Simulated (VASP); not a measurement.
# Ga4H4Cl7 (a cell with a defect) in VASP: single point with PBE

Aim: the single point of Ga4H4Cl7 (a cell with a defect) with PBE.

Program: VASP 6.6.1. These are calculated values, not measurements. Logs are shortened: lines on timing, memory, paths and dates and some standing lists are left out, and cuts for length are marked.

### Step 1. The cell of the first run

The cell holds a defect, 15 atoms: a = 6.252 Å, b = 6.766 Å, c = 9.861 Å, α = 87.84°, β = 86.72°, γ = 62.05°.

### Step 2. Single point, PBE

The input, INCAR:

```
  PREC = Accurate
  ENCUT = 400
  EDIFF = 1E-6
  ISMEAR = -1
  SIGMA = 0.1
  LREAL = False
  LASPH = True
  NELM = 120
  ALGO = Normal
  ISIF = 2
  LWAVE = False
  LCHARG = True
  GGA = PE
  LELF = True
  LVHAR = True
  NBANDS = 66
  NELECT = 106.0
  GGA_COMPAT = False
```

The input, KPOINTS:

```
Automatic mesh
0
Gamma
  3 3 2
  0 0.5 0.5
```

The input, POSCAR:

```
Ga4H4Cl7
1.0
    6.2521550000     -0.0236830000      0.0153530000
    3.1488580000     -5.9883980000     -0.0288130000
    0.5877870000     -0.0627450000     -9.8427800000
Ga Cl H
4 7 4
Direct
    0.2800970000      0.7996040000      0.4312420000
    0.9615010000      0.7366410000      0.0791660000
    0.6562370000      0.2687820000      0.5724130000
    0.0569220000      0.3230990000      0.9146790000
    0.9307900000      0.7846830000      0.4179250000
    0.2418370000      0.7804510000      0.0804160000
    0.7609690000      0.2192920000      0.9259340000
    0.4582350000      0.6393300000      0.6392240000
    0.9338770000      0.6255060000      0.8585860000
    0.5542590000      0.3699780000      0.3483770000
    0.0717860000      0.3772900000      0.1543120000
    0.4082360000      0.8744750000      0.3678510000
    0.7220180000      0.8559930000      0.1360380000
    0.6154230000      0.0831730000      0.6220930000
    0.2780890000      0.1061290000      0.8610790000
```

Potentials or basis: VASP PAW PBE potentials, release 64 (Ga_d, Cl, H).

Launch:

```
$ cat potpaw_PBE.64/Ga_d/POTCAR potpaw_PBE.64/Cl/POTCAR potpaw_PBE.64/H/POTCAR > POTCAR
$ mpirun -np 1 vasp_std > vasp.out
```

OUTCAR:

```text
PREC = Accurate
   ENCUT = 400
   EDIFF = 1E-6
   ISMEAR = -1
   LREAL = False
   LASPH = True
   NELM = 120
   ISIF = 2
   GGA = PE
   NELECT = 106.0

 ion  position               nearest neighbor table
   1  0.280  0.800  0.431-  12 1.26   5 2.24   8 2.36  10 2.72
   2  0.962  0.737  0.079-  13 1.42   6 1.91  11 2.30   9 2.37
   3  0.656  0.269  0.572-  14 1.46   8 2.32  10 2.32
   4  0.057  0.323  0.915-  15 1.56   9 1.89   7 2.26  11 2.42
   5  0.931  0.785  0.418-   1 2.24
   6  0.242  0.780  0.080-   2 1.91
   7  0.761  0.219  0.926-   4 2.26
   8  0.458  0.639  0.639-   3 2.32   1 2.36
   9  0.934  0.626  0.859-   4 1.89   2 2.37
  10  0.554  0.370  0.348-   3 2.32   1 2.72
  11  0.072  0.377  0.154-   2 2.30   4 2.42
  12  0.408  0.874  0.368-   1 1.26
  13  0.722  0.856  0.136-   2 1.42
  14  0.615  0.083  0.622-   3 1.46
  15  0.278  0.106  0.861-   4 1.56

  Warning from LATTYP: Got some problem with cell dimensions!
  Tried to take original basis but could not verify dimensions!
  LATTYP: Found a triclinic cell.
 ALAT       =     6.2522187056
 B/A-ratio  =     1.0754350505
 C/A-ratio  =     1.5771224723
 COS(alpha) =     0.0153106347
 COS(beta)  =     0.0571824793
 COS(gamma) =     0.4581865337

  Lattice vectors:

 A1 = (  -6.2521550000,   0.0236830000,  -0.0153530000)
 A2 = (  -3.1032970000,  -5.9647150000,  -0.0441660000)
 A3 = (  -0.5877870000,   0.0627450000,   9.8427800000)

Analysis of symmetry for initial positions (statically):
=====================================================================
 Subroutine PRICEL returns:
 Original cell was already a primitive cell.

 Routine SETGRP: Setting up the symmetry group for a
 triclinic supercell.

 Subroutine GETGRP returns: Found  1 space group operations
 (whereof  1 operations were pure point group operations)
 out of a pool of  2 trial point group operations.

The static configuration has the point symmetry C_1 .

Analysis of symmetry for dynamics (positions and initial velocities):
=====================================================================
 Subroutine PRICEL returns:
 Original cell was already a primitive cell.

 Routine SETGRP: Setting up the symmetry group for a
 triclinic supercell.

 Subroutine GETGRP returns: Found  1 space group operations
 (whereof  1 operations were pure point group operations)
 out of a pool of  2 trial point group operations.

The dynamic configuration has the point symmetry C_1 .

 Subroutine INISYM returns: Found  1 space group operations
 (whereof  1 operations are pure point group operations),
 and found     1 'primitive' translations

----------------------------------------------------------------------------------------

                                     Primitive cell

  volume of cell :     367.8236

  direct lattice vectors                    reciprocal lattice vectors
     6.252155000 -0.023683000  0.015353000     0.160241678  0.084215852  0.009032392
     3.148858000 -5.988398000 -0.028813000    -0.000636364 -0.167329136  0.001028675
     0.587787000 -0.062745000 -9.842780000     0.000251812  0.000621188 -0.101586235

  length of vectors
     6.252218706  6.765873743  9.860514623     0.181249246  0.167333507  0.101588447

  position of ions in fractional coordinates (direct lattice)
     0.280097000  0.799604000  0.431242000
     0.961501000  0.736641000  0.079166000
     0.656237000  0.268782000  0.572413000
     0.056922000  0.323099000  0.914679000
     0.930790000  0.784683000  0.417925000
     0.241837000  0.780451000  0.080416000
     0.760969000  0.219292000  0.925934000
     0.458235000  0.639330000  0.639224000
     0.933877000  0.625506000  0.858586000
     0.554259000  0.369978000  0.348377000
     0.071786000  0.377290000  0.154312000
     0.408236000  0.874475000  0.367851000
     0.722018000  0.855993000  0.136038000
     0.615423000  0.083173000  0.622093000
     0.278089000  0.106129000  0.861079000

  ion indices of the primitive-cell ions
   primitive index   ion index
                 1           1
                 2           2
                 3           3
                 4           4
                 5           5
                 6           6
                 7           7
                 8           8
                 9           9
                10          10
                11          11
                12          12
                13          13
                14          14
                15          15

----------------------------------------------------------------------------------------

 KPOINTS: Automatic mesh

Automatic generation of k-mesh.
 Grid dimensions read from file:
 generate k-points for:    3    3    2

 Generating k-lattice:

  Cartesian coordinates                     Fractional coordinates (reciprocal lattice)
     0.053413893  0.028071951  0.003010797     0.333333333 -0.000000000 -0.000000000
    -0.000212121 -0.055776379  0.000342892    -0.000000000  0.333333333  0.000000000
     0.000125906  0.000310594 -0.050793118     0.000000000 -0.000000000  0.500000000

  Length of vectors
     0.060416415  0.055777836  0.050794223

  Shift w.r.t. Gamma in fractional coordinates (k-lattice)
     0.000000000  0.500000000  0.500000000

 Subroutine IBZKPT returns following result:
 ===========================================

 Found      9 irreducible k-points:

 Following reciprocal coordinates:
            Coordinates               Weight
  0.000000  0.166667  0.250000      2.000000
  0.333333  0.166667  0.250000      2.000000
 -0.333333  0.166667  0.250000      2.000000
  0.000000  0.500000  0.250000      2.000000
  0.333333  0.500000  0.250000      2.000000
 -0.333333  0.500000  0.250000      2.000000
  0.000000 -0.166667  0.250000      2.000000
  0.333333 -0.166667  0.250000      2.000000
 -0.333333 -0.166667  0.250000      2.000000
   k-points           NKPTS =      9   k-points in BZ     NKDIM =      9   number of bands    NBANDS=     66
   number of dos      NEDOS =    301   number of ions     NIONS =     15
   total plane-waves  NPLWV = 129024
   dimension x,y,z NGX =    42 NGY =   48 NGZ =   64
   dimension x,y,z NGXF=    84 NGYF=   96 NGZF=  128
   ions per type =               4   7   4
   NGX,Y,Z   is equivalent  to a cutoff of  11.17, 11.79, 10.79 a.u.
   NGXF,Y,Z  is equivalent  to a cutoff of  22.34, 23.59, 21.58 a.u.
 SYSTEM =  unknown system
   PREC   = accura    normal or accurate (medium, high low for compatibility)
   ISTART =      0    job   : 0-new  1-cont  2-samecut
   ICHARG =      2    charge: 1-file 2-atom 10-const
   ISPIN  =      1    spin polarized calculation?
   LNONCOLLINEAR =      F non collinear calculations
   LSORBIT =      F    spin-orbit coupling
   LASPH  =      T    aspherical Exc in radial PAW
   ENCUT  =  400.0 eV  29.40 Ry    5.42 a.u.  10.20 11.03 16.08*2*pi/ulx,y,z
   NELM   =    120;   NELMIN=  2; NELMDL= -5     # of ELM steps
   EDIFF  = 0.1E-05   stopping-criterion for ELM
   LREAL  =      F    real-space projection
[... 7 lines left out ...]
   TEBEG  =    0.0;   TEEND  =   0.0 temperature during run
   PSTRESS=    0.0 pullay stress
   NELECT =     106.0000    total number of electrons
   NUPDOWN=      -1.0000    fix difference up-down
   EMIN   =  10.00;   EMAX   =-10.00  energy-range for DOS
   EFERMI =   0.00;   METHOD = LEGACY
   ISMEAR =    -1;   SIGMA  =   0.10  broadening in eV -4-tet -1-fermi 0-gaus
   EFERMI_NEDOS =   21; number of points for ismear=-14 and -15
   IALGO  =     38    algorithm
   IMIX   =      4    mixing-type and parameters
     AMIX     =   0.40;   BMIX     =  1.00
     AMIX_MAG =   1.60;   BMIX_MAG =  1.00
  volume/ion in A,a.u.               =      24.52       165.48
  Fermi-wavevector in a.u.,A,eV,Ry     =   1.081343  2.043442 15.909336  1.169303
  Thomas-Fermi vector in A             =   2.217357
   LORBIT       =      0    0 simple, 1 ext, 2 COOP (PROOUT), +10 PAW based schemes
   GGA     = PE    functional components
   LHFCALC =     F    Hartree Fock is set to
   AEXX    =    0.0000 exact exchange contribution
   IVDW    =     0    specifies the selected vdW correction
   LEPSILON=     F    determine dielectric tensor
   LRPA    =     F    only Hartree local field effects (RPA)
 non-spin polarized calculation
  energy-cutoff  :      400.00
  volume of cell :      367.82
 maximum number of plane-waves:      6701
 NGX is ok and might be reduce to    42
   NGX = 21   NGY = 23   NGZ = 33

 number of electron     106.0000026 magnetization

 Free energy of the ion-electron system (eV)
  ---------------------------------------------------
  ext. energy  EPLUGINS =         0.00000000
  ---------------------------------------------------
  free energy    TOTEN  =       -40.62620966 eV

  energy without entropy =      -40.56830342  energy(sigma->0) =      -40.59725654

 E-fermi :   2.9709     XC(G=0):  -7.5513

 val. band max:        2.8849013722   @ k =   0.0000   0.5000   0.2500
 cond. band min:       3.1237867214   @ k =   0.3333  -0.1667   0.2500
 fundamental gap:      0.2388853492
 Fermi energy:         2.9709079321

 k-point     1 :       0.0000    0.1667    0.2500
  band No.  band energies     occupation
      1     -18.1901      2.00000
      2     -17.0155      2.00000
      3     -15.9639      2.00000
      4     -15.3578      2.00000
      5     -15.3240      2.00000
      6     -15.1984      2.00000
[... 57 lines left out ...]
     64       6.3692      0.00000
     65       6.5526      0.00000

 k-point     2 :       0.3333    0.1667    0.2500
  band No.  band energies     occupation
      1     -18.1890      2.00000
      2     -17.0113      2.00000
      3     -15.9624      2.00000
      4     -15.3548      2.00000
      5     -15.3220      2.00000
      6     -15.1985      2.00000
[... 533 lines left out ...]
     64       6.3300      0.00000
     65       6.5893      0.00000
 [bands above 65 left out]

------------------------ aborting loop because EDIFF is reached ----------------------------------------

  FORCE on cell =-STRESS in cart. coord.  units (eV):
  Direction    XX          YY          ZZ          XY          YZ          ZX
  --------------------------------------------------------------------------------------
  -------------------------------------------------------------------------------------
  Total       25.3460533     26.1091256     13.6771187     -6.0168732     -5.7151262      4.4618013
  in kB      110.4031075    113.7269209     59.5752082    -26.2084787    -24.8941199     19.4348493
  external PRESSURE =      94.5684122 kB  Pullay stress =       0.0000000 kB

 VOLUME and BASIS-vectors are now :
 -----------------------------------------------------------------------------
  energy-cutoff  :      400.00
  volume of cell :      367.82
      direct lattice vectors                 reciprocal lattice vectors
     6.252155000 -0.023683000  0.015353000     0.160241678  0.084215852  0.009032392
     3.148858000 -5.988398000 -0.028813000    -0.000636364 -0.167329136  0.001028675
     0.587787000 -0.062745000 -9.842780000     0.000251812  0.000621188 -0.101586235

 POSITION                                       TOTAL-FORCE (eV/Angst)
 -----------------------------------------------------------------------------------
      4.52253     -4.82204     -4.26336        -6.444733      2.350771     -4.390682
      8.37756     -4.43904     -0.78568        -3.577644      0.821358     -0.459602
      5.28571     -1.66103     -5.63180         3.476026      0.323191      0.673136
      1.91091     -1.99359     -9.01142        -1.062928      8.104283     -1.766512
      8.53595     -4.74726     -4.12186         0.535738      0.383145      0.237944
      4.01680     -4.68442     -0.81029         5.693657     -0.648010      0.080557
      5.99247     -1.38933     -9.10840        -0.237079     -0.212675     -0.069489
      5.25384     -3.87952     -6.30313        -0.597910     -1.064529     -0.289751
      8.31304     -3.82177     -8.45456         0.474277     -6.912603      2.992532
      4.83509     -2.25056     -3.43115        -0.529377     -0.531036      0.324021
      1.72755     -2.27075     -1.52863         0.031589      0.554277      0.216106
      5.52217     -5.26945     -3.63961         5.856838     -2.688246      4.012308
      7.28953     -5.15166     -1.35257        -1.763848     -1.215635     -0.642402
      4.47528     -0.55168     -6.11607        -2.101910      1.164861     -0.828755
      2.57897     -0.69616     -8.47420         0.247305     -0.429152     -0.089412
 -----------------------------------------------------------------------------------
    total drift:                               -0.000979     -0.000030      0.004308

  FREE ENERGIE OF THE ION-ELECTRON SYSTEM (eV)
  ---------------------------------------------------
  free  energy   TOTEN  =       -40.6262096615 eV

  energy  without entropy=      -40.5683034195  energy(sigma->0) =      -40.59725654
```

Run time: 4.4 min. Hardware: 1 thread of Intel Xeon (Emerald Rapids), shared host; peak memory 0.4 GiB.

Results:

```
Free energy   : -40.6262 eV
Largest force : 8.362 eV/Å
```

Forces on the atoms (eV/Å):
```
Ga  -6.445  2.351 -4.391
Ga  -3.578  0.821 -0.460
Ga   3.476  0.323  0.673
Ga  -1.063  8.104 -1.767
Cl   0.536  0.383  0.238
Cl   5.694 -0.648  0.081
Cl  -0.237 -0.213 -0.069
Cl  -0.598 -1.065 -0.290
Cl   0.474 -6.913  2.993
Cl  -0.529 -0.531  0.324
Cl   0.032  0.554  0.216
H    5.857 -2.688  4.012
H   -1.764 -1.216 -0.642
H   -2.102  1.165 -0.829
H    0.247 -0.429 -0.089
```

Caveat: the cell carries a net charge on a neutralising background, which shifts energy and pressure; the cell is charged against a uniform background, so pressure and absolute levels hang on convention.
